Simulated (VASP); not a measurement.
# ZrO2 (Fm-3m) in VASP: single point with PBE

Aim: the single point of ZrO2 with PBE.

Everything below comes from runs of VASP 6.6.1. Logs are shortened: lines on timing, memory, paths and dates and some standing lists are left out, and cuts for length are marked.

## 1. The cell of the first run

Symmetry: Fm-3m, No. 225, cubic system. The conventional cell has a = 5.116 Å, b = 5.116 Å, c = 5.116 Å, α = 90.00°, β = 90.00°, γ = 90.00°. Zr (site symmetry m-3m) has 8 O at 2.22 Å within 2.9 Å. O (site symmetry -43m) has 4 Zr at 2.22 Å and 6 O at 2.56 Å within 2.9 Å.

## 2. Single point, PBE

File INCAR:

```
PREC = Accurate
ENCUT = 600
EDIFF = 1E-6
ISMEAR = 0
SIGMA = 0.02
LREAL = F
LASPH = T
NELM = 120
ALGO = Normal
ISIF = 2
LWAVE = F
LCHARG = T
GGA = PE
LELF = T
LVHAR = T
NBANDS = 19
GGA_COMPAT = F
```

File KPOINTS:

```
regular mesh
0
Gamma
  8 8 8
```

File POSCAR:

```
ZrO2
1.0
    0.0000000000      2.5579141796      2.5579141796
    2.5579141796      0.0000000000      2.5579141796
    2.5579141796      2.5579141796      0.0000000000
Zr O
1 2
Direct
    0.0000000000      0.0000000000      0.0000000000
    0.2500000000      0.2500000000      0.2500000000
    0.7500000000      0.7500000000      0.7500000000
```

Potentials or basis: VASP PAW PBE potentials, release 64 (Zr_sv, O).

Launch:

```sh
> cat potpaw_PBE.64/Zr_sv/POTCAR potpaw_PBE.64/O/POTCAR > POTCAR
> mpirun -np 1 vasp_std > vasp.out
```

OUTCAR:

```text
PREC = Accurate
   ENCUT = 600
   EDIFF = 1E-6
   ISMEAR = 0
   LREAL = F
   LASPH = T
   NELM = 120
   ISIF = 2
   GGA = PE

 ion  position               nearest neighbor table
   1  0.000  0.000  0.000-   3 2.22   3 2.22   3 2.22   2 2.22   3 2.22   2 2.22   2 2.22   2 2.22

   2  0.250  0.250  0.250-   1 2.22   1 2.22   1 2.22   1 2.22
   3  0.750  0.750  0.750-   1 2.22   1 2.22   1 2.22   1 2.22

  LATTYP: Found a face centered cubic cell.
 ALAT       =     5.1158283592

  Lattice vectors:

 A1 = (   0.0000000000,   2.5579141796,   2.5579141796)
 A2 = (   2.5579141796,   0.0000000000,   2.5579141796)
 A3 = (   2.5579141796,   2.5579141796,   0.0000000000)

Analysis of symmetry for initial positions (statically):
=====================================================================
 Subroutine PRICEL returns:
 Original cell was already a primitive cell.

 Routine SETGRP: Setting up the symmetry group for a
 face centered cubic supercell.

 Subroutine GETGRP returns: Found 48 space group operations
 (whereof 48 operations were pure point group operations)
 out of a pool of 48 trial point group operations.

The static configuration has the point symmetry O_h .

Analysis of symmetry for dynamics (positions and initial velocities):
=====================================================================
 Subroutine PRICEL returns:
 Original cell was already a primitive cell.

 Routine SETGRP: Setting up the symmetry group for a
 face centered cubic supercell.

 Subroutine GETGRP returns: Found 48 space group operations
 (whereof 48 operations were pure point group operations)
 out of a pool of 48 trial point group operations.

The dynamic configuration has the point symmetry O_h .

 Subroutine INISYM returns: Found 48 space group operations
 (whereof 48 operations are pure point group operations),
 and found     1 'primitive' translations

----------------------------------------------------------------------------------------

                                     Primitive cell

  volume of cell :      33.4725

  direct lattice vectors                    reciprocal lattice vectors
     0.000000000  2.557914180  2.557914180    -0.195471765  0.195471765  0.195471765
     2.557914180  0.000000000  2.557914180     0.195471765 -0.195471765  0.195471765
     2.557914180  2.557914180  0.000000000     0.195471765  0.195471765 -0.195471765

  length of vectors
     3.617436924  3.617436924  3.617436924     0.338567029  0.338567029  0.338567029

  position of ions in fractional coordinates (direct lattice)
     0.000000000  0.000000000  0.000000000
     0.250000000  0.250000000  0.250000000
     0.750000000  0.750000000  0.750000000

  ion indices of the primitive-cell ions
   primitive index   ion index
                 1           1
                 2           2
                 3           3

----------------------------------------------------------------------------------------

 KPOINTS: regular mesh

Automatic generation of k-mesh.
 Grid dimensions read from file:
 generate k-points for:    8    8    8

 Generating k-lattice:

  Cartesian coordinates                     Fractional coordinates (reciprocal lattice)
    -0.024433971  0.024433971  0.024433971     0.125000000  0.000000000  0.000000000
     0.024433971 -0.024433971  0.024433971     0.000000000  0.125000000  0.000000000
     0.024433971  0.024433971 -0.024433971     0.000000000  0.000000000  0.125000000

  Length of vectors
     0.042320879  0.042320879  0.042320879

  Shift w.r.t. Gamma in fractional coordinates (k-lattice)
     0.000000000  0.000000000  0.000000000

 Subroutine IBZKPT returns following result:
 ===========================================

 Found     29 irreducible k-points:

 Following reciprocal coordinates:
            Coordinates               Weight
  0.000000  0.000000  0.000000      1.000000
  0.125000  0.000000  0.000000      8.000000
  0.250000  0.000000  0.000000      8.000000
  0.375000  0.000000  0.000000      8.000000
  0.500000  0.000000  0.000000      4.000000
  0.125000  0.125000  0.000000      6.000000
[... 16 lines left out ...]
  0.500000  0.250000  0.125000     48.000000
 -0.375000  0.250000  0.125000     24.000000
 [... further k-points ...]
   k-points           NKPTS =     29   k-points in BZ     NKDIM =     29   number of bands    NBANDS=     19
   number of dos      NEDOS =    301   number of ions     NIONS =      3
   total plane-waves  NPLWV =  27000
   dimension x,y,z NGX =    30 NGY =   30 NGZ =   30
   dimension x,y,z NGXF=    60 NGYF=   60 NGZF=   60
   ions per type =               1   2
   NGX,Y,Z   is equivalent  to a cutoff of  13.79, 13.79, 13.79 a.u.
   NGXF,Y,Z  is equivalent  to a cutoff of  27.57, 27.57, 27.57 a.u.
 SYSTEM =  unknown system
   PREC   = accura    normal or accurate (medium, high low for compatibility)
   ISTART =      0    job   : 0-new  1-cont  2-samecut
   ICHARG =      2    charge: 1-file 2-atom 10-const
   ISPIN  =      1    spin polarized calculation?
   LNONCOLLINEAR =      F non collinear calculations
   LSORBIT =      F    spin-orbit coupling
   LASPH  =      T    aspherical Exc in radial PAW
   ENCUT  =  600.0 eV  44.10 Ry    6.64 a.u.   7.22  7.22  7.22*2*pi/ulx,y,z
   NELM   =    120;   NELMIN=  2; NELMDL= -5     # of ELM steps
   EDIFF  = 0.1E-05   stopping-criterion for ELM
   LREAL  =      F    real-space projection
   EDIFFG = 0.1E-04   stopping-criterion for IOM
   NSW    =      0    number of steps for IOM
   IBRION =     -1    ionic relax: 0-MD 1-quasi-New 2-CG
   NFREE  =      0    steps in history (QN), initial steepest desc. (CG)
   ISIF   =      2    stress and relaxation
   ISYM   =      2    0-nonsym 1-usesym 2-fastsym
   POTIM  = 0.5000    time-step for ionic-motion
   TEBEG  =    0.0;   TEEND  =   0.0 temperature during run
   PSTRESS=    0.0 pullay stress
   NELECT =      24.0000    total number of electrons
   NUPDOWN=      -1.0000    fix difference up-down
   EMIN   =  10.00;   EMAX   =-10.00  energy-range for DOS
   EFERMI =   0.00;   METHOD = LEGACY
   ISMEAR =     0;   SIGMA  =   0.02  broadening in eV -4-tet -1-fermi 0-gaus
   EFERMI_NEDOS =   21; number of points for ismear=-14 and -15
   IALGO  =     38    algorithm
   IMIX   =      4    mixing-type and parameters
     AMIX     =   0.40;   BMIX     =  1.00
     AMIX_MAG =   1.60;   BMIX_MAG =  1.00
  volume/ion in A,a.u.               =      11.16        75.29
  Fermi-wavevector in a.u.,A,eV,Ry     =   1.465264  2.768948 29.211698  2.146999
  Thomas-Fermi vector in A             =   2.581142
   LORBIT       =      0    0 simple, 1 ext, 2 COOP (PROOUT), +10 PAW based schemes
   GGA     = PE    functional components
   LHFCALC =     F    Hartree Fock is set to
   AEXX    =    0.0000 exact exchange contribution
   IVDW    =     0    specifies the selected vdW correction
   LEPSILON=     F    determine dielectric tensor
   LRPA    =     F    only Hartree local field effects (RPA)
 non-spin polarized calculation
 Gauss-broadening in eV      SIGMA  =   0.02
  energy-cutoff  :      600.00
  volume of cell :       33.47
 maximum number of plane-waves:      1139
 NGX is ok and might be reduce to    30
   NGX = 15   NGY = 15   NGZ = 15

 number of electron      23.9999994 magnetization

 Free energy of the ion-electron system (eV)
  ---------------------------------------------------
  ext. energy  EPLUGINS =         0.00000000
  ---------------------------------------------------
  free energy    TOTEN  =       -28.57332205 eV

  energy without entropy =      -28.57332205  energy(sigma->0) =      -28.57332205

 E-fermi :   7.1438     XC(G=0): -11.7010

 val. band max:        7.0507866843   @ k =   0.5000   0.5000   0.0000
 cond. band min:      10.3627004214   @ k =   0.0000   0.0000   0.0000
 fundamental gap:      3.3119137371
 Fermi energy:         7.1438063654

 k-point     1 :       0.0000    0.0000    0.0000
  band No.  band energies     occupation
      1     -41.1090      2.00000
      2     -18.9273      2.00000
      3     -18.9273      2.00000
      4     -18.9273      2.00000
      5     -11.0724      2.00000
      6      -8.5713      2.00000
[... 11 lines left out ...]
     18      16.2350      0.00000
     19      21.3143      0.00000

 k-point     2 :       0.1250    0.0000    0.0000
  band No.  band energies     occupation
      1     -41.1027      2.00000
      2     -19.0304      2.00000
      3     -18.9369      2.00000
      4     -18.9369      2.00000
      5     -10.8651      2.00000
      6      -8.7217      2.00000
[... 11 lines left out ...]
     18      16.0153      0.00000
     19      20.9632      0.00000

 k-point     3 :       0.2500    0.0000    0.0000
  band No.  band energies     occupation
      1     -41.0875      2.00000
      2     -19.2640      2.00000
      3     -18.9601      2.00000
      4     -18.9601      2.00000
      5     -10.4143      2.00000
      6      -8.9966      2.00000
[... 11 lines left out ...]
     18      15.9969      0.00000
     19      20.2568      0.00000

 k-point     4 :       0.3750    0.0000    0.0000
  band No.  band energies     occupation
      1     -41.0723      2.00000
      2     -19.4794      2.00000
      3     -18.9831      2.00000
      4     -18.9831      2.00000
      5     -10.1436      2.00000
      6      -9.0400      2.00000
[... 11 lines left out ...]
     18      16.3589      0.00000
     19      20.3039      0.00000

 k-point     5 :       0.5000    0.0000    0.0000
  band No.  band energies     occupation
      1     -41.0659      2.00000
      2     -19.5641      2.00000
      3     -18.9926      2.00000
      4     -18.9926      2.00000
      5     -10.1244      2.00000
      6      -8.9500      2.00000
[... 11 lines left out ...]
     18      16.0427      0.00000
     19      20.8255      0.00000

 k-point     6 :       0.1250    0.1250    0.0000
  band No.  band energies     occupation
      1     -41.1006      2.00000
      2     -19.0420      2.00000
      3     -18.9513      2.00000
      4     -18.9513      2.00000
      5     -10.7906      2.00000
      6      -8.7755      2.00000
[... 11 lines left out ...]
     18      15.9375      0.00000
     19      21.0511      0.00000

 k-point     7 :       0.2500    0.1250    0.0000
  band No.  band energies     occupation
      1     -41.0884      2.00000
      2     -19.2147      2.00000
      3     -18.9786      2.00000
      4     -18.9779      2.00000
      5     -10.3977      2.00000
      6      -9.0250      2.00000
[... 11 lines left out ...]
     18      15.9046      0.00000
     19      20.7767      0.00000

 k-point     8 :       0.3750    0.1250    0.0000
  band No.  band energies     occupation
      1     -41.0732      2.00000
      2     -19.4148      2.00000
      3     -19.0221      2.00000
      4     -19.0009      2.00000
      5     -10.0336      2.00000
      6      -9.1613      2.00000
[... 256 lines left out ...]
 k-point    20 :      -0.3750    0.3750    0.0000
  band No.  band energies     occupation
      1     -41.0529      2.00000
      2     -19.4773      2.00000
      3     -19.2565      2.00000
      4     -19.0585      2.00000
      5      -9.5944      2.00000
      6      -9.1990      2.00000
[... 11 lines left out ...]
     18      19.1136      0.00000
     19      21.6637      0.00000

 k-point    21 :       0.5000    0.5000    0.0000
  band No.  band energies     occupation
      1     -41.0517      2.00000
      2     -19.6151      2.00000
      3     -19.0900      2.00000
      4     -19.0900      2.00000
      5      -9.7450      2.00000
      6      -9.0418      2.00000
[... 11 lines left out ...]
     18      20.3289      0.00000
     19      20.5820      0.00000

 k-point    22 :       0.3750    0.2500    0.1250
  band No.  band energies     occupation
      1     -41.0762      2.00000
      2     -19.3370      2.00000
      3     -19.0629      2.00000
      4     -18.9905      2.00000
      5     -10.0038      2.00000
      6      -9.2390      2.00000
[... 11 lines left out ...]
     18      16.6787      0.00000
     19      21.0154      0.00000

 k-point    23 :       0.5000    0.2500    0.1250
  band No.  band energies     occupation
      1     -41.0639      2.00000
      2     -19.4389      2.00000
      3     -19.1478      2.00000
      4     -19.0168      2.00000
      5      -9.7460      2.00000
      6      -9.2770      2.00000
[... 11 lines left out ...]
     18      17.5123      0.00000
     19      21.1587      0.00000

 k-point    24 :      -0.3750    0.2500    0.1250
  band No.  band energies     occupation
      1     -41.0588      2.00000
      2     -19.4773      2.00000
      3     -19.1834      2.00000
      4     -19.0297      2.00000
      5      -9.7516      2.00000
      6      -9.1683      2.00000
[... 11 lines left out ...]
     18      17.6363      0.00000
     19      21.3979      0.00000

 [... further k-points ...]

------------------------ aborting loop because EDIFF is reached ----------------------------------------

  FORCE on cell =-STRESS in cart. coord.  units (eV):
  Direction    XX          YY          ZZ          XY          YZ          ZX
  --------------------------------------------------------------------------------------
  -------------------------------------------------------------------------------------
  Total        0.0157109      0.0157109      0.0157109      0.0000000     -0.0000000      0.0000000
  in kB        0.7520092      0.7520092      0.7520092      0.0000000     -0.0000000      0.0000000
  external PRESSURE =       0.7520092 kB  Pullay stress =       0.0000000 kB

 VOLUME and BASIS-vectors are now :
 -----------------------------------------------------------------------------
  energy-cutoff  :      600.00
  volume of cell :       33.47
      direct lattice vectors                 reciprocal lattice vectors
     0.000000000  2.557914180  2.557914180    -0.195471765  0.195471765  0.195471765
     2.557914180  0.000000000  2.557914180     0.195471765 -0.195471765  0.195471765
     2.557914180  2.557914180  0.000000000     0.195471765  0.195471765 -0.195471765

 POSITION                                       TOTAL-FORCE (eV/Angst)
 -----------------------------------------------------------------------------------
      0.00000      0.00000      0.00000         0.000000      0.000000      0.000000
      1.27896      1.27896      1.27896         0.000000      0.000000     -0.000000
      3.83687      3.83687      3.83687        -0.000000     -0.000000      0.000000
 -----------------------------------------------------------------------------------
    total drift:                                0.000000     -0.000000      0.000000

  FREE ENERGIE OF THE ION-ELECTRON SYSTEM (eV)
  ---------------------------------------------------
  free  energy   TOTEN  =       -28.5733220514 eV

  energy  without entropy=      -28.5733220514  energy(sigma->0) =      -28.57332205
```

Run time: 24 s. Hardware: 1 thread of AMD EPYC 7R13 (Zen 3), shared host; peak memory 0.14 GiB.

What came out:

```
Free energy            : -28.5733 eV
Pressure               : 0.1 GPa
Band gap on the k mesh : 3.31 eV (least direct gap 3.74 eV)
```

Levels at points of the mesh, in eV from the valence-band top:
```
           k point  band 9  band 10  band 11  band 12  band 13  band 14  band 15  band 16
(0.00, 0.00, 0.00)   -5.14    -0.53    -0.53    -0.53     3.31     3.31     6.47     9.18
(0.50, 0.00, 0.00)   -2.50    -2.46    -1.63    -1.63     3.94     3.94     5.95     8.30
(0.50, 0.50, 0.00)   -3.12    -1.49    -1.49     0.00     3.74     4.66     5.70     7.15
```
